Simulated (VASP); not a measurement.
# W (R-3m) in VASP: notebook

W is run at these levels: LDA; tasks: single point.

Program: VASP 6.6.1. These are calculated values, not measurements. Logs are shortened: lines on timing, memory, paths and dates and some standing lists are left out, and cuts for length are marked.

**1. The cell of the first run**

It takes space group R-3m (No. 166, trigonal). Conventional cell: a = 4.531 Å, b = 4.531 Å, c = 2.680 Å, α = 90.00°, β = 90.00°, γ = 120.00°. W (site symmetry -3m) has 14 W at 2.68 to 3.17 Å within 3.5 Å.

**2. Single point, LDA**

File INCAR:

```
SYSTEM = W
PREC = Accurate ; ENCUT = 520
EDIFF = 1E-7 ; ISMEAR = 0
SIGMA = 0.15 ; LREAL = .FALSE.
LASPH = .TRUE. ; NELM = 80
ALGO = Fast ; ISIF = 2
LWAVE = .FALSE. ; LCHARG = .FALSE.
GGA = CA ; NBANDS = 13
```

File KPOINTS:

```
Automatic mesh
0
G
  20 20 20
  0 0 0
```

File POSCAR:

```
W
1.0
   -1.6202950308      1.5837588126      1.5837588126
    1.5837588126     -1.6202950308      1.5837588126
    1.5837588126      1.5837588126     -1.6202950308
W
1
Direct
    0.0000000000      0.0000000000      0.0000000000
```

Potentials or basis: VASP PAW LDA potentials, release 64 (W_sv).

The run is started by

```
$ cat potpaw_LDA.64/W_sv/POTCAR > POTCAR
$ mpirun -np 1 vasp_std > vasp.out
```

OUTCAR:

```text
SYSTEM = W
   PREC = Accurate
   ENCUT = 520
   EDIFF = 1E-7
   ISMEAR = 0
   LREAL = .FALSE.
   LASPH = .TRUE.
   NELM = 80
   ISIF = 2
   GGA = CA

 ion  position               nearest neighbor table
   1  0.000  0.000  0.000-

  LATTYP: Found a trigonal (rhomboedric) cell.
 ALAT       =     2.7644058927
 COS(alpha) =    -0.3433710697

  Lattice vectors:

 A1 = (  -1.6202950308,   1.5837588126,   1.5837588126)
 A2 = (   1.5837588126,  -1.6202950308,   1.5837588126)
 A3 = (   1.5837588126,   1.5837588126,  -1.6202950308)

Analysis of symmetry for initial positions (statically):
=====================================================================
 Subroutine PRICEL returns:
 Original cell was already a primitive cell.

 Routine SETGRP: Setting up the symmetry group for a
 trigonal (rhombohedral) supercell.

 Subroutine GETGRP returns: Found 12 space group operations
 (whereof 12 operations were pure point group operations)
 out of a pool of 12 trial point group operations.

The static configuration has the point symmetry D_3d.

Analysis of symmetry for dynamics (positions and initial velocities):
=====================================================================
 Subroutine PRICEL returns:
 Original cell was already a primitive cell.

 Routine SETGRP: Setting up the symmetry group for a
 trigonal (rhombohedral) supercell.

 Subroutine GETGRP returns: Found 12 space group operations
 (whereof 12 operations were pure point group operations)
 out of a pool of 12 trial point group operations.

The dynamic configuration has the point symmetry D_3d.

 Subroutine INISYM returns: Found 12 space group operations
 (whereof 12 operations are pure point group operations),
 and found     1 'primitive' translations

----------------------------------------------------------------------------------------

                                     Primitive cell

  volume of cell :      15.8837

  direct lattice vectors                    reciprocal lattice vectors
    -1.620295031  1.583758813  1.583758813     0.007370059  0.319474677  0.319474677
     1.583758813 -1.620295031  1.583758813     0.319474677  0.007370059  0.319474677
     1.583758813  1.583758813 -1.620295031     0.319474677  0.319474677  0.007370059

  length of vectors
     2.764405893  2.764405893  2.764405893     0.451865529  0.451865529  0.451865529

  position of ions in fractional coordinates (direct lattice)
     0.000000000  0.000000000  0.000000000

  ion indices of the primitive-cell ions
   primitive index   ion index
                 1           1

----------------------------------------------------------------------------------------

 KPOINTS: Automatic mesh

Automatic generation of k-mesh.
 Grid dimensions read from file:
 generate k-points for:   20   20   20

 Generating k-lattice:

  Cartesian coordinates                     Fractional coordinates (reciprocal lattice)
     0.000368503  0.015973734  0.015973734     0.050000000  0.000000000  0.000000000
     0.015973734  0.000368503  0.015973734     0.000000000  0.050000000  0.000000000
     0.015973734  0.015973734  0.000368503     0.000000000  0.000000000  0.050000000

  Length of vectors
     0.022593276  0.022593276  0.022593276

  Shift w.r.t. Gamma in fractional coordinates (k-lattice)
     0.000000000  0.000000000  0.000000000

 Subroutine IBZKPT returns following result:
 ===========================================

 Found    781 irreducible k-points:

 Following reciprocal coordinates:
            Coordinates               Weight
  0.000000  0.000000  0.000000      1.000000
  0.050000 -0.000000 -0.000000      6.000000
  0.100000  0.000000  0.000000      6.000000
  0.150000 -0.000000 -0.000000      6.000000
  0.200000  0.000000  0.000000      6.000000
  0.250000 -0.000000 -0.000000      6.000000
[... 16 lines left out ...]
 -0.400000  0.050000 -0.000000     12.000000
 -0.350000  0.050000  0.000000     12.000000
 [... further k-points ...]
   k-points           NKPTS =    781   k-points in BZ     NKDIM =    781   number of bands    NBANDS=     13
   number of dos      NEDOS =    301   number of ions     NIONS =      1
   total plane-waves  NPLWV =  13824
   dimension x,y,z NGX =    24 NGY =   24 NGZ =   24
   dimension x,y,z NGXF=    48 NGYF=   48 NGZF=   48
   ions per type =               1
   NGX,Y,Z   is equivalent  to a cutoff of  14.43, 14.43, 14.43 a.u.
   NGXF,Y,Z  is equivalent  to a cutoff of  28.87, 28.87, 28.87 a.u.
 SYSTEM =  W
   PREC   = accura    normal or accurate (medium, high low for compatibility)
   ISTART =      0    job   : 0-new  1-cont  2-samecut
   ICHARG =      2    charge: 1-file 2-atom 10-const
   ISPIN  =      1    spin polarized calculation?
   LNONCOLLINEAR =      F non collinear calculations
   LSORBIT =      F    spin-orbit coupling
   LASPH  =      T    aspherical Exc in radial PAW
   ENCUT  =  520.0 eV  38.22 Ry    6.18 a.u.   5.14  5.14  5.14*2*pi/ulx,y,z
   NELM   =     80;   NELMIN=  2; NELMDL= -5     # of ELM steps
   EDIFF  = 0.1E-06   stopping-criterion for ELM
   LREAL  =      F    real-space projection
   EDIFFG = 0.1E-05   stopping-criterion for IOM
   NSW    =      0    number of steps for IOM
   IBRION =     -1    ionic relax: 0-MD 1-quasi-New 2-CG
   NFREE  =      0    steps in history (QN), initial steepest desc. (CG)
   ISIF   =      2    stress and relaxation
   ISYM   =      2    0-nonsym 1-usesym 2-fastsym
   POTIM  = 0.5000    time-step for ionic-motion
   TEBEG  =    0.0;   TEEND  =   0.0 temperature during run
   PSTRESS=    0.0 pullay stress
   NELECT =      14.0000    total number of electrons
   NUPDOWN=      -1.0000    fix difference up-down
   EMIN   =  10.00;   EMAX   =-10.00  energy-range for DOS
   EFERMI =   0.00;   METHOD = LEGACY
   ISMEAR =     0;   SIGMA  =   0.15  broadening in eV -4-tet -1-fermi 0-gaus
   EFERMI_NEDOS =   21; number of points for ismear=-14 and -15
   IALGO  =     68    algorithm
   IMIX   =      4    mixing-type and parameters
     AMIX     =   0.40;   BMIX     =  1.00
     AMIX_MAG =   1.60;   BMIX_MAG =  1.00
  volume/ion in A,a.u.               =      15.88       107.19
  Fermi-wavevector in a.u.,A,eV,Ry     =   1.569640  2.966189 33.521619  2.463770
  Thomas-Fermi vector in A             =   2.671492
   LORBIT       =      0    0 simple, 1 ext, 2 COOP (PROOUT), +10 PAW based schemes
   GGA     = CA    functional components
   LHFCALC =     F    Hartree Fock is set to
   AEXX    =    0.0000 exact exchange contribution
   IVDW    =     0    specifies the selected vdW correction
   LEPSILON=     F    determine dielectric tensor
   LRPA    =     F    only Hartree local field effects (RPA)
 non-spin polarized calculation
 RMM-DIIS sequential band-by-band and
 Gauss-broadening in eV      SIGMA  =   0.15
  energy-cutoff  :      520.00
  volume of cell :       15.88
 maximum number of plane-waves:       442
 NGX is ok and might be reduce to    24

 number of electron      14.0000000 magnetization

 Free energy of the ion-electron system (eV)
  ---------------------------------------------------
  ext. energy  EPLUGINS =         0.00000000
  ---------------------------------------------------
  free energy    TOTEN  =       -14.08927278 eV

  energy without entropy =      -14.08507856  energy(sigma->0) =      -14.08717567

 E-fermi :  11.3307     XC(G=0): -13.8174

 val. band max:       11.3262510536   @ k =  -0.2000   0.5000   0.2000
 cond. band min:      11.3352211285   @ k =   0.5000   0.5000   0.2000
 fundamental gap:      0.0089700749
 Fermi energy:        11.3306840132

 k-point     1 :       0.0000    0.0000    0.0000
  band No.  band energies     occupation
      1     -62.4664      2.00000
      2     -26.3137      2.00000
      3     -26.3137      2.00000
      4     -26.1956      2.00000
      5       1.7550      2.00000
      6       9.6214      2.00000
      7      10.2022      2.00000
      8      10.2022      2.00000
      9      13.5082      0.00000
     10      13.5082      0.00000
     11      25.4425      0.00000
     12      26.0797      0.00000
     13      26.0797      0.00000

 k-point     2 :       0.0500   -0.0000   -0.0000
  band No.  band energies     occupation
      1     -62.4628      2.00000
      2     -26.3315      2.00000
      3     -26.3135      2.00000
      4     -26.2263      2.00000
      5       1.8803      2.00000
      6       9.7026      2.00000
      7      10.1255      2.00000
      8      10.2445      2.00000
      9      13.3594      0.00000
     10      13.4980      0.00000
     11      25.5808      0.00000
     12      26.2763      0.00000
     13      26.3991      0.00000

 k-point     3 :       0.1000    0.0000    0.0000
  band No.  band energies     occupation
      1     -62.4521      2.00000
      2     -26.3992      2.00000
      3     -26.3131      2.00000
      4     -26.2985      2.00000
      5       2.2446      2.00000
      6       9.8508      2.00000
      7       9.9099      2.00000
      8      10.4416      2.00000
      9      13.0099      0.00000
     10      13.4761      0.00000
     11      25.9404      0.00000
     12      26.8617      0.00000
     13      27.2404      0.00000
[... 305 lines left out ...]
 k-point    23 :      -0.4000    0.0500   -0.0000
  band No.  band energies     occupation
      1     -62.3380      2.00000
      2     -27.4044      2.00000
      3     -26.6831      2.00000
      4     -26.3232      2.00000
      5       5.1856      2.00000
      6       8.0751      2.00000
      7      10.4565      2.00000
      8      13.2037      0.00000
      9      13.9784      0.00000
     10      15.7606      0.00000
     11      23.8123      0.00000
     12      24.5653      0.00000
     13      30.4525      0.00000

 k-point    24 :      -0.3500    0.0500    0.0000
  band No.  band energies     occupation
      1     -62.3574      2.00000
      2     -27.2396      2.00000
      3     -26.6239      2.00000
      4     -26.3241      2.00000
      5       5.0284      2.00000
      6       8.3306      2.00000
      7       9.7809      2.00000
      8      12.9321      0.00000
      9      13.8493      0.00000
     10      14.5628      0.00000
     11      24.7193      0.00000
     12      26.0228      0.00000
     13      32.0189      0.00000

 [... further k-points ...]

------------------------ aborting loop because EDIFF is reached ----------------------------------------

  FORCE on cell =-STRESS in cart. coord.  units (eV):
  Direction    XX          YY          ZZ          XY          YZ          ZX
  --------------------------------------------------------------------------------------
  -------------------------------------------------------------------------------------
  Total       -0.7458273     -0.7458273     -0.7458273      0.3478416      0.3478416      0.3478416
  in kB      -75.2309313    -75.2309313    -75.2309313     35.0864724     35.0864724     35.0864724
  external PRESSURE =     -75.2309313 kB  Pullay stress =       0.0000000 kB

 VOLUME and BASIS-vectors are now :
 -----------------------------------------------------------------------------
  energy-cutoff  :      520.00
  volume of cell :       15.88
      direct lattice vectors                 reciprocal lattice vectors
    -1.620295031  1.583758813  1.583758813     0.007370059  0.319474677  0.319474677
     1.583758813 -1.620295031  1.583758813     0.319474677  0.007370059  0.319474677
     1.583758813  1.583758813 -1.620295031     0.319474677  0.319474677  0.007370059

 POSITION                                       TOTAL-FORCE (eV/Angst)
 -----------------------------------------------------------------------------------
      0.00000      0.00000      0.00000        -0.000000      0.000000      0.000000
 -----------------------------------------------------------------------------------
    total drift:                               -0.000000      0.000000      0.000000

  FREE ENERGIE OF THE ION-ELECTRON SYSTEM (eV)
  ---------------------------------------------------
  free  energy   TOTEN  =       -14.0892727850 eV

  energy  without entropy=      -14.0850785611  energy(sigma->0) =      -14.08717567
```

Run time: 1.9 min. Hardware: 1 thread of AMD EPYC 9R45 (Zen 5), shared host; peak memory 0.23 GiB.

Results:

```
Free energy            : -14.0893 eV
Pressure               : -7.5 GPa
Band gap on the k mesh : zero (bands 7 and 8 overlap by 6.03 eV)
```

Caveat: the cell stands under tension; spin-orbit coupling is left out, which moves the levels of the heavy elements.

**3. Single point, LDA**

This run uses another cell than the first one, of 16.36 Å³/atom.

File INCAR:

```
SYSTEM = W
PREC     = Accurate       ! precision mode
ENCUT    = 520            ! plane-wave cutoff, eV
EDIFF    = 1E-7           ! SCF threshold, eV
ISMEAR   = 0              ! smearing method
SIGMA    = 0.15           ! smearing width, eV
LREAL    = .FALSE.        ! projectors in reciprocal space
LASPH    = .TRUE.         ! aspherical terms in the spheres
NELM     = 100            ! most SCF steps
ALGO     = Fast           ! electronic algorithm
ISIF     = 2              ! what is computed and relaxed
LWAVE    = .FALSE.        ! write WAVECAR
LCHARG   = .FALSE.        ! write CHGCAR
GGA      = CA             ! functional
NBANDS   = 13             ! bands
```

KPOINTS is that of step 2.

File POSCAR:

```
W
1.0
   -1.6359758111      1.5994395929      1.5994395929
    1.5994395929     -1.6359758111      1.5994395929
    1.5994395929      1.5994395929     -1.6359758111
W
1
Direct
    0.0000000000      0.0000000000      0.0000000000
```

Potentials or basis: VASP PAW LDA potentials, release 64 (W_sv).

The run is started by

```
$ cat potpaw_LDA.64/W_sv/POTCAR > POTCAR
$ mpirun -np 1 vasp_std > vasp.out
```

Wall time 1.8 min (1 thread of AMD EPYC 9R45 (Zen 5), shared host); peak memory 0.23 GiB.

The run converged. Its results:

```
Free energy            : -14.0545 eV
Pressure               : -15.9 GPa
Band gap on the k mesh : zero (bands 7 and 8 overlap by 5.78 eV)
```

Stress tensor (GPa, compression positive):
```
-15.95   3.15   3.15
  3.15 -15.95   3.15
  3.15   3.15 -15.95
```

Levels at points of the mesh, in eV from the Fermi level:
```csv
k point,band 5,band 6,band 7,band 8,band 9,band 10
"(0.00, 0.00, 0.00)",-9.40,-1.63,-1.08,-1.08,2.11,2.11
"(0.50, 0.00, 0.00)",-6.06,-3.41,0.89,1.82,2.69,5.93
"(0.50, 0.50, 0.00)",-6.11,-3.54,0.51,2.13,3.07,5.66
"(0.50, 0.50, 0.50)",-5.64,-5.64,4.63,4.63,5.36,7.95
```

Caveat: the cell stands under tension; spin-orbit coupling is left out, which moves the levels of the heavy elements.

The gap in the log of VASP goes by the Fermi energy; the results here count the filled bands.